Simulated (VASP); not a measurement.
# TePb (Fm-3m) in VASP: relaxation of cell and atoms with LDA

Aim: the relaxation of cell and atoms of TePb with LDA.

Everything below comes from runs of VASP 6.6.1. Logs are shortened: lines on timing, memory, paths and dates and some standing lists are left out, and cuts for length are marked.

## (1) The cell of the first run

It takes space group Fm-3m (No. 225, cubic). Conventional cell: a = 6.381 Å, b = 6.381 Å, c = 6.381 Å, α = 90.00°, β = 90.00°, γ = 90.00°. Within 4.2 Å of Pb (site symmetry m-3m) lie 6 Te at 3.19 Å. Te (site symmetry m-3m) has 6 Pb at 3.19 Å within 4.2 Å.

## (2) Relaxation of cell and atoms, LDA

File INCAR:

```
SYSTEM = TePb
PREC = Accurate ; ENCUT = 500
EDIFF = 1E-7 ; ISMEAR = 0
SIGMA = 0.02 ; LREAL = .FALSE.
LASPH = .TRUE. ; NELM = 120
ALGO = Normal ; ISIF = 3
LWAVE = .FALSE. ; LCHARG = .FALSE.
IBRION = 2 ; NSW = 100
EDIFFG = -0.002 ; GGA_COMPAT = .FALSE.
NELMIN = 4
```

File KPOINTS:

```
regular mesh
0
G
  10 10 10
  0 0 0
```

File POSCAR:

```
TePb
1.0
    0.0000000000      3.1904425242      3.1904425242
    3.1904425242      0.0000000000      3.1904425242
    3.1904425242      3.1904425242      0.0000000000
Pb Te
1 1
Direct
    0.0000000000      0.0000000000      0.0000000000
    0.5000000000      0.5000000000      0.5000000000
```

Potentials or basis: VASP PAW LDA potentials, release 64 (Pb_d, Te).

Started as:

```
> cat potpaw_LDA.64/Pb_d/POTCAR potpaw_LDA.64/Te/POTCAR > POTCAR
> mpirun -np 1 vasp_std > vasp.out
```

OUTCAR:

```text
SYSTEM = TePb
   PREC = Accurate
   ENCUT = 500
   EDIFF = 1E-7
   ISMEAR = 0
   LREAL = .FALSE.
   LASPH = .TRUE.
   NELM = 120
   ISIF = 3
   IBRION = 2
   NSW = 100
   EDIFFG = -0.002
   NELMIN = 4

 ion  position               nearest neighbor table
   1  0.000  0.000  0.000-   2 3.19   2 3.19   2 3.19   2 3.19   2 3.19   2 3.19
   2  0.500  0.500  0.500-   1 3.19   1 3.19   1 3.19   1 3.19   1 3.19   1 3.19

  LATTYP: Found a face centered cubic cell.
 ALAT       =     6.3808850484

  Lattice vectors:

 A1 = (   0.0000000000,   3.1904425242,   3.1904425242)
 A2 = (   3.1904425242,   0.0000000000,   3.1904425242)
 A3 = (   3.1904425242,   3.1904425242,   0.0000000000)

Analysis of symmetry for initial positions (statically):
=====================================================================
 Subroutine PRICEL returns:
 Original cell was already a primitive cell.

 Routine SETGRP: Setting up the symmetry group for a
 face centered cubic supercell.

 Subroutine GETGRP returns: Found 48 space group operations
 (whereof 48 operations were pure point group operations)
 out of a pool of 48 trial point group operations.

The static configuration has the point symmetry O_h .

Analysis of symmetry for dynamics (positions and initial velocities):
=====================================================================
 Subroutine PRICEL returns:
 Original cell was already a primitive cell.

 Routine SETGRP: Setting up the symmetry group for a
 face centered cubic supercell.

 Subroutine GETGRP returns: Found 48 space group operations
 (whereof 48 operations were pure point group operations)
 out of a pool of 48 trial point group operations.

The dynamic configuration has the point symmetry O_h .

 Subroutine INISYM returns: Found 48 space group operations
 (whereof 48 operations are pure point group operations),
 and found     1 'primitive' translations

----------------------------------------------------------------------------------------

                                     Primitive cell

  volume of cell :      64.9505

  direct lattice vectors                    reciprocal lattice vectors
     0.000000000  3.190442524  3.190442524    -0.156718072  0.156718072  0.156718072
     3.190442524  0.000000000  3.190442524     0.156718072 -0.156718072  0.156718072
     3.190442524  3.190442524  0.000000000     0.156718072  0.156718072 -0.156718072

  length of vectors
     4.511967088  4.511967088  4.511967088     0.271443663  0.271443663  0.271443663

  position of ions in fractional coordinates (direct lattice)
     0.000000000  0.000000000  0.000000000
     0.500000000  0.500000000  0.500000000

  ion indices of the primitive-cell ions
   primitive index   ion index
                 1           1
                 2           2

----------------------------------------------------------------------------------------

 KPOINTS: regular mesh

Automatic generation of k-mesh.
 Grid dimensions read from file:
 generate k-points for:   10   10   10

 Generating k-lattice:

  Cartesian coordinates                     Fractional coordinates (reciprocal lattice)
    -0.015671807  0.015671807  0.015671807     0.100000000  0.000000000  0.000000000
     0.015671807 -0.015671807  0.015671807     0.000000000  0.100000000  0.000000000
     0.015671807  0.015671807 -0.015671807     0.000000000  0.000000000  0.100000000

  Length of vectors
     0.027144366  0.027144366  0.027144366

  Shift w.r.t. Gamma in fractional coordinates (k-lattice)
     0.000000000  0.000000000  0.000000000

 Subroutine IBZKPT returns following result:
 ===========================================

 Found     47 irreducible k-points:

 Following reciprocal coordinates:
            Coordinates               Weight
  0.000000  0.000000  0.000000      1.000000
  0.100000  0.000000  0.000000      8.000000
  0.200000  0.000000  0.000000      8.000000
  0.300000  0.000000  0.000000      8.000000
  0.400000  0.000000  0.000000      8.000000
  0.500000  0.000000  0.000000      4.000000
[... 16 lines left out ...]
  0.300000  0.300000  0.000000      6.000000
  0.400000  0.300000  0.000000     24.000000
 [... further k-points ...]
   k-points           NKPTS =     47   k-points in BZ     NKDIM =     47   number of bands    NBANDS=     14
   number of dos      NEDOS =    301   number of ions     NIONS =      2
   total plane-waves  NPLWV =  46656
   dimension x,y,z NGX =    36 NGY =   36 NGZ =   36
   dimension x,y,z NGXF=    72 NGYF=   72 NGZF=   72
   ions per type =               1   1
   NGX,Y,Z   is equivalent  to a cutoff of  13.26, 13.26, 13.26 a.u.
   NGXF,Y,Z  is equivalent  to a cutoff of  26.53, 26.53, 26.53 a.u.
 SYSTEM =  TePb
   PREC   = accura    normal or accurate (medium, high low for compatibility)
   ISTART =      0    job   : 0-new  1-cont  2-samecut
   ICHARG =      2    charge: 1-file 2-atom 10-const
   ISPIN  =      1    spin polarized calculation?
   LNONCOLLINEAR =      F non collinear calculations
   LSORBIT =      F    spin-orbit coupling
   LASPH  =      T    aspherical Exc in radial PAW
   ENCUT  =  500.0 eV  36.75 Ry    6.06 a.u.   8.23  8.23  8.23*2*pi/ulx,y,z
   NELM   =    120;   NELMIN=  4; NELMDL= -5     # of ELM steps
   EDIFF  = 0.1E-06   stopping-criterion for ELM
   LREAL  =      F    real-space projection
   EDIFFG = -.2E-02   stopping-criterion for IOM
   NSW    =    100    number of steps for IOM
   IBRION =      2    ionic relax: 0-MD 1-quasi-New 2-CG
   NFREE  =      1    steps in history (QN), initial steepest desc. (CG)
   ISIF   =      3    stress and relaxation
   ISYM   =      2    0-nonsym 1-usesym 2-fastsym
   POTIM  = 0.5000    time-step for ionic-motion
   TEBEG  =    0.0;   TEEND  =   0.0 temperature during run
   PSTRESS=    0.0 pullay stress
   NELECT =      20.0000    total number of electrons
   NUPDOWN=      -1.0000    fix difference up-down
   EMIN   =  10.00;   EMAX   =-10.00  energy-range for DOS
   EFERMI =   0.00;   METHOD = LEGACY
   ISMEAR =     0;   SIGMA  =   0.02  broadening in eV -4-tet -1-fermi 0-gaus
   EFERMI_NEDOS =   21; number of points for ismear=-14 and -15
   IALGO  =     38    algorithm
   IMIX   =      4    mixing-type and parameters
     AMIX     =   0.40;   BMIX     =  1.00
     AMIX_MAG =   1.60;   BMIX_MAG =  1.00
  volume/ion in A,a.u.               =      32.48       219.15
  Fermi-wavevector in a.u.,A,eV,Ry     =   1.105496  2.089085 16.627976  1.222122
  Thomas-Fermi vector in A             =   2.241984
   LORBIT       =      0    0 simple, 1 ext, 2 COOP (PROOUT), +10 PAW based schemes
   GGA     = CA    functional components
   LHFCALC =     F    Hartree Fock is set to
   AEXX    =    0.0000 exact exchange contribution
   IVDW    =     0    specifies the selected vdW correction
   LEPSILON=     F    determine dielectric tensor
   LRPA    =     F    only Hartree local field effects (RPA)
 conjugate gradient relaxation of ions
 non-spin polarized calculation
 Gauss-broadening in eV      SIGMA  =   0.02
  energy-cutoff  :      500.00
  volume of cell :       64.95
 maximum number of plane-waves:      1676
 NGX is ok and might be reduce to    36

--------------------------------------- Ionic step        1  -------------------------------------------

 number of electron      19.9999999 magnetization

 Free energy of the ion-electron system (eV)
  ---------------------------------------------------
  ext. energy  EPLUGINS =         0.00000000
  ---------------------------------------------------
  free energy    TOTEN  =        -8.77506878 eV

  energy without entropy =       -8.77506878  energy(sigma->0) =       -8.77506878

------------------------ aborting loop because EDIFF is reached ----------------------------------------

  FORCE on cell =-STRESS in cart. coord.  units (eV):
  Direction    XX          YY          ZZ          XY          YZ          ZX
  --------------------------------------------------------------------------------------
  -------------------------------------------------------------------------------------
  Total        0.0229177      0.0229177      0.0229177      0.0000000      0.0000000     -0.0000000
  in kB        0.5653249      0.5653249      0.5653249      0.0000000      0.0000000     -0.0000000
  external PRESSURE =       0.5653249 kB  Pullay stress =       0.0000000 kB
[... 93 lines left out ...]
  energy  without entropy=       -8.7750866919  energy(sigma->0) =       -8.77508669

--------------------------------------- Ionic step        4  -------------------------------------------

 number of electron      19.9999999 magnetization

 Free energy of the ion-electron system (eV)
  ---------------------------------------------------
  ext. energy  EPLUGINS =         0.00000000
  ---------------------------------------------------
  free energy    TOTEN  =        -8.77508639 eV

  energy without entropy =       -8.77508639  energy(sigma->0) =       -8.77508639

 E-fermi :   6.0063     XC(G=0):  -9.7362

 val. band max:        5.9103719389   @ k =   0.5000   0.0000   0.0000
 cond. band min:       6.4677589361   @ k =   0.5000   0.0000   0.0000
 fundamental gap:      0.5573869972
 Fermi energy:         6.0063276654

 k-point     1 :       0.0000    0.0000    0.0000
  band No.  band energies     occupation
      1     -10.8333      2.00000
      2     -10.8333      2.00000
      3     -10.8165      2.00000
      4     -10.8165      2.00000
      5     -10.8165      2.00000
      6      -6.4644      2.00000
      7       0.3232      2.00000
      8       4.4151      2.00000
      9       4.4151      2.00000
     10       4.4151      2.00000
     11       9.9311      0.00000
     12       9.9311      0.00000
     13       9.9311      0.00000
     14      11.5992      0.00000
[... 375 lines left out ...]
 k-point    24 :       0.4000    0.3000    0.0000
  band No.  band energies     occupation
      1     -10.8879      2.00000
      2     -10.8254      2.00000
      3     -10.8244      2.00000
      4     -10.7935      2.00000
      5     -10.7923      2.00000
      6      -5.1193      2.00000
      7      -1.5975      2.00000
      8       2.5559      2.00000
      9       3.2279      2.00000
     10       3.3070      2.00000
     11       9.4537      0.00000
     12      10.3439      0.00000
     13      10.5208      0.00000
     14      10.7599      0.00000

 [... further k-points ...]

------------------------ aborting loop because EDIFF is reached ----------------------------------------

  FORCE on cell =-STRESS in cart. coord.  units (eV):
  Direction    XX          YY          ZZ          XY          YZ          ZX
  --------------------------------------------------------------------------------------
  -------------------------------------------------------------------------------------
  Total        0.0006118      0.0006118      0.0006118     -0.0000000     -0.0000000      0.0000000
  in kB        0.0150732      0.0150732      0.0150732     -0.0000000     -0.0000000      0.0000000
  external PRESSURE =       0.0150732 kB  Pullay stress =       0.0000000 kB
[... 17 lines left out ...]
  FREE ENERGIE OF THE ION-ELECTRON SYSTEM (eV)
  ---------------------------------------------------
  free  energy   TOTEN  =        -8.7750863906 eV

  energy  without entropy=       -8.7750863906  energy(sigma->0) =       -8.77508639

 reached required accuracy - stopping structural energy minimisation
```

Run time: 90 s. Hardware: 1 thread of Intel Xeon 8481C, shared host; peak memory 0.2 GiB.

What came out:

```yaml
Free_energy: -8.7751 eV
Relaxed_volume: 32.51 Å³/atom
Relaxed_cell: a = 4.514 Å, b = 4.514 Å, c = 4.514 Å, α = 60.00°, β = 60.00°, γ = 60.00°
Space_group_after_relaxing_to_0.1_Å: Fm-3m (No. 225)
Energy_gained_by_relaxing: 0.0 meV/atom
Ionic_steps: 4
Pressure_after_relaxing: 0.0 GPa
Band_gap_on_the_k_mesh: 0.56 eV
```

Final structure:
```
CELL_PARAMETERS angstrom
0.00000 3.19169 3.19169
3.19169 0.00000 3.19169
3.19169 3.19169 0.00000
ATOMIC_POSITIONS crystal
Pb 0.00000 0.00000 0.00000
Te 0.50000 0.50000 0.50000
```

Caveat: spin-orbit coupling is left out, which moves the levels of the heavy elements. A k mesh can miss the band edges.
